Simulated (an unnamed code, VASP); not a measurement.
## GaSb in VASP and in the unnamed code

```
CELL_PARAMETERS angstrom
-1.51515 2.44827 2.72018
1.51515 -2.44827 2.72018
1.51515 2.44827 -2.72018
ATOMIC_POSITIONS crystal
Ga 0.00000 0.00000 0.00000
Sb 0.50000 0.50000 0.00000
```

Change from the starting cell: volume 20.181 Å^3 an atom, stretch along a over the lengths across it, relative to the relaxed cell 1.0000.

Alike in both runs: task single point; functional PBE; k mesh 18 × 18 × 18; occupations gaussian, width 0.15 eV; no spin polarisation.

|  | VASP | unnamed code |
| --- | --- | --- |
| version | VASP 6.6.1 | unnamed code |
| potentials or method | VASP PAW PBE potentials, release 64 (Ga_d, Sb) | scalar-relativistic, plane waves, PAW |
| plane-wave cutoff (eV) | 520 | 420 |
| valence electrons in the cell | 18 | 28 |

The unnamed code gave:

| Property | Result |
| --- | --- |
| gap on the k mesh at the Fermi level (eV) | none |
| pressure (GPa) | 13.8 |
| traceless stress, the component that is largest in VASP (GPa) | -0.12 |

Which values does VASP return?

gap on the k mesh at the Fermi level (eV): none; pressure (GPa): 13.9; traceless stress, the component that is largest in VASP (GPa): -0.09.

A gap of «none» marks a metal or a gap that the smearing closes. VASP's potentials hold 18 valence electrons a cell and the unnamed code's 28, so a difference there can come from the potentials and not from the codes.

Neither program's run includes spin-orbit coupling.

How long it took:

|  | VASP | unnamed code |
| --- | --- | --- |
| wall time | not given | 12 s |
| run on | 1 core | 2 threads |
| processor | AMD EPYC 9R45 (Zen 5) | Intel Xeon Platinum 8488C (Sapphire Rapids) |
| launch command | `mpirun -np 1 vasp_std > vasp.out` | `dft run input.yaml --threads 2 --pin off --max-ram 4096MiB --backend cpu --events-out ev --progress --plain --runs-dir out` |

Each run was timed once on a host shared with other jobs, which can slow it. A time includes anything else that the run computed. The unnamed code was a development build.
